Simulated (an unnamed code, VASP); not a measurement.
One calculation of BN, two programs

```
B N
1.0
     2.54397    0.00000    0.00000
    -1.27198    2.20314    0.00000
     0.00000    0.00000    4.20774
B N
2 2
Direct
  0.79820 0.42962 0.99980
  0.33333 0.66667 0.49980
  0.66667 0.33333 0.62520
  0.33333 0.66667 0.12520
```

Alike in both runs: task single point; functional r2SCAN; k mesh 12 × 12 × 6; occupations gaussian, width 0.05 eV; no spin polarisation.

```csv
,VASP,unnamed code
version,VASP 6.6.1,unnamed code
potentials or method,"VASP PAW PBE potentials, release 64 (B, N)","scalar-relativistic, plane waves, PAW"
plane-wave cutoff (eV),520,500
valence electrons in the cell,16,16
```

The unnamed code gave:

| Quantity | Value |
| --- | --- |
| gap on the k mesh at the Fermi level (eV) | 4.20 |
| least direct gap on the mesh (eV) | 6.78 |
| pressure (GPa) | 18.0 |
| traceless stress, the component that is largest in VASP (GPa) | 13.80 |
| rms of the force components (eV/Å) | 4.165 |

Q: What did VASP give for the same quantities?

A: gap on the k mesh at the Fermi level (eV): 4.21; least direct gap on the mesh (eV): 6.79; pressure (GPa): 18.9; traceless stress, the component that is largest in VASP (GPa): 13.85; rms of the force components (eV/Å): 4.153.

VASP's potentials were made for PBE, not for r2SCAN. Atom by atom the forces differ by 0.013 eV/Å (rms over components).

Time and hardware:

- unnamed code: 26 s of wall time on 1 thread of an Arm Neoverse V2, started by `dft run input.yaml --threads 1 --pin off --max-ram 2560MiB --backend cpu --events-out ev --progress --plain --runs-dir out`.

Each run was timed once on a host shared with other jobs, which can slow it. A time includes anything else that the run computed. The unnamed code was a development build.
